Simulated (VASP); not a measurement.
Here is a VASP 6.6.1 calculation.

INCAR

```
PREC = Accurate
ENCUT = 600
EDIFF = 1E-6
ISMEAR = -1
SIGMA = 0.1
LREAL = False
LASPH = True
NELM = 120
ALGO = Normal
ISIF = 2
LWAVE = False
LCHARG = False
GGA = PS
NBANDS = 30
GGA_COMPAT = False
```

File KPOINTS:

```
regular mesh
0
Gamma
  6 5 3
```

The input POSCAR:

```
ScSiO
1.0
    3.1988750000      0.0000000000      0.0000000000
    0.0000000000      3.5626850000      0.0000000000
    0.0000000000      0.0000000000      7.8383930000
Si O Sc
2 2 2
Direct
    0.2500000000      0.2500000000      0.1675800000
    0.7500000000      0.7500000000      0.8324200000
    0.7500000000      0.7500000000      0.4679000000
    0.2500000000      0.2500000000      0.5321000000
    0.7500000000      0.2500000000      0.3934100000
    0.2500000000      0.7500000000      0.6065900000
```

Potentials or basis: VASP PAW PBE potentials, release 64 (Si, O, Sc_sv).

Run with:

```bash
$ cat potpaw_PBE.64/Si/POTCAR potpaw_PBE.64/O/POTCAR potpaw_PBE.64/Sc_sv/POTCAR > POTCAR
$ mpirun -np 1 vasp_std > vasp.out
```

Predict the largest force.

5.903 eV/Å.

Predict the pressure.

40.1 GPa.

Forces in eV/Å, atoms in the order of the input:
```
Si   0.000  0.000 -5.903
Si   0.000  0.000  5.903
O    0.000  0.000 -0.204
O    0.000  0.000  0.204
Sc   0.000  0.000 -1.239
Sc   0.000  0.000  1.239
```

Caveat: the stress differs along the axes, from 37 to 44 GPa; the PAW data sets were made with another functional, which shifts forces and pressure a little.

The PBEsol single point behind this (6 atoms in its input) took 68 s of wall time on one MPI rank of Intel Xeon 8481C. The host was shared with other jobs, which can slow a run.
